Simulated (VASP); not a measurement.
# AlCu: vibrations by perturbation theory with PBEsol

AlCu:

```
Al Cu
1.0
     2.95600    0.00000    0.00000
     0.00000    2.95600    0.00000
     0.00000    0.00000    2.95600
Al Cu
1 1
Direct
  0.00000 0.00000 0.00000
  0.50000 0.50000 0.50000
```

```yaml
Program: VASP 6.6.1
Task: vibrations by perturbation theory
Functional: PBEsol
Potentials_or_basis: VASP PAW PBE potentials, release 64 (Al, Cu)
Cutoff: 520 eV
k_mesh: 16 × 16 × 16
Occupations: gaussian, width 0.15 eV
Spin: no spin polarisation
Dipole_correction: no
Further_INCAR_settings: ALGO = Normal; EDIFF = 1e-08; IBRION = 8; NSW = 1
```

- Highest phonon frequency at Γ: 254 cm⁻¹

Phonon frequencies in cm⁻¹ (negative: imaginary):
```
              q point        frequencies
(0.000, 0.000, 0.000)  0 0 0 254 254 254
```

It took 3.5 min on 1 thread of Intel(R) Xeon(R) Platinum 8259CL CPU @ 2.50GHz (Skylake/Cascade Lake), on a shared host, peak memory 0.38 GiB.
